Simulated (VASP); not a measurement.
Here is a VASP 6.6.1 calculation.

INCAR

```
ALGO = Normal ; EDIFF = 1E-6
ENCUT = 500 ; GGA = CA
GGA_COMPAT = F ; ISIF = 2
ISMEAR = 1 ; LASPH = T
LCHARG = F ; LREAL = F
LWAVE = F ; NBANDS = 36
NELM = 120 ; PREC = Accurate
SIGMA = 0.1
```

File KPOINTS:

```
k-points
0
Gamma
  4 4 4
```

POSCAR

```
Sn3Bi
1.0
    0.0000000000      3.8490170000      3.8490170000
    3.8490170000      0.0000000000      3.8490170000
    3.8490170000      3.8490170000      0.0000000000
Sn Bi
3 1
Direct
    0.0000000000      0.0000000000      0.0000000000
    0.2500000000      0.2500000000      0.2500000000
    0.7500000000      0.7500000000      0.7500000000
    0.5000000000      0.5000000000      0.5000000000
```

Potentials or basis: VASP PAW LDA potentials, release 64 (Sn_d, Bi_d).

The run is started by

```sh
$ cat potpaw_LDA.64/Sn_d/POTCAR potpaw_LDA.64/Bi_d/POTCAR > POTCAR
$ mpirun -np 1 vasp_std > vasp.out
```

(1) Predict the pressure.

(2) Predict the band gap on the k mesh.

Answers

(1) -4.4 GPa.

(2) zero (an odd number of electrons rules out a gap without spin polarisation).

Caveat: the cell stands under tension; spin-orbit coupling is left out, which moves the levels of the heavy elements.

Time and hardware: the LDA single point behind this (4 atoms in its input) took 31 s on one MPI rank of Intel Xeon 8481C. The host was shared, so the time is rough.
